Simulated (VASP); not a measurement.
BaBe3, 8 atoms in the cell. The structure is hexagonal, space group P6_3/mmc (No. 194). The conventional cell has a = 7.049 Å, b = 7.049 Å, c = 3.581 Å, α = 90.00°, β = 90.00°, γ = 120.00°. Within 4.5 Å of Ba (site symmetry -6m2) lie 12 Be at 3.35 to 3.61 Å and 8 Ba at 3.58 to 4.45 Å. Be (site symmetry mm2) has 6 Be at 2.14 to 2.17 Å within 2.8 Å. 

| Quantity | Value |
| --- | --- |
| Program | VASP 6.6.1 |
| Task | single point |
| Functional | PBE |
| Potentials or basis | VASP PAW PBE potentials, release 64 (Ba_sv, Be) |
| Cutoff | 600 eV |
| k mesh | 3 × 3 × 6 |
| Occupations | gaussian, width 0.1 eV |
| Spin | no spin polarisation |
| Dipole correction | no |
| Further INCAR settings | ALGO = Normal; EDIFF = 1e-06; NBANDS = 26 |

Potentials or basis: VASP PAW PBE potentials, release 64 (Ba_sv, Be).

The run is started by

```sh
$ cat potpaw_PBE.64/Ba_sv/POTCAR potpaw_PBE.64/Be/POTCAR > POTCAR
$ mpirun -np 1 vasp_std > vasp.out
```

Hardware: 1 thread of Intel Xeon 8481C (shared host).

Task: How long does it take, and how much memory?

Result: Wall time 98 s on 1 thread of Intel Xeon 8481C, with other jobs on the host, peak memory 0.31 GiB. Counts: scf iterations 14, k points 12.
